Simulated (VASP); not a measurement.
## Mo: relaxation of cell and atoms with PBE

Crystal: Mo.

```
Mo
1.0
    -1.51184    1.51184    1.51184
     1.51184   -1.51184    1.51184
     1.51184    1.51184   -1.51184
Mo
1
Cartesian
  0.0000 0.0000 0.0000
```

* Program: VASP 6.6.1
* Task: relaxation of cell and atoms
* Functional: PBE
* Potentials or basis: VASP PAW PBE potentials, release 64 (Mo_sv)
* Cutoff: 600 eV
* k mesh: 10 × 10 × 10
* Occupations: gaussian, width 0.1 eV
* Spin: no spin polarisation
* Target pressure: 45 GPa
* Dipole correction: no
* Further INCAR settings: ALGO = Normal; EDIFF = 1e-06; IBRION = 2; EDIFFG = -0.05; NSW = 80; ISIF = 3

* Pressure after relaxing: 45.1 GPa
* Band gap on the k mesh: zero (bands 7 and 8 overlap by 6.36 eV)

Final structure:
```
Mo
1.0
    -1.51184    1.51184    1.51184
     1.51184   -1.51184    1.51184
     1.51184    1.51184   -1.51184
Mo
1
Cartesian
  0.0000 0.0000 0.0000
```

Levels at points of the mesh, in eV from the Fermi level:
```csv
k point,band 5,band 6,band 7,band 8,band 9,band 10
"(0.00, 0.00, 0.00)",-7.73,-1.76,-1.76,-1.76,1.75,1.75
"(0.50, 0.00, 0.00)",-6.25,-4.18,1.86,2.05,2.60,5.54
"(0.50, 0.50, 0.50)",-6.61,-6.61,4.60,4.60,4.60,9.96
```

It took 5.2 s on 1 thread of Intel(R) Xeon(R) 6975P-C (Granite Rapids), on a shared host, peak memory 0.14 GiB.

Caveat: the cell is relaxed towards a set pressure, so the run minimises the enthalpy, not the energy.
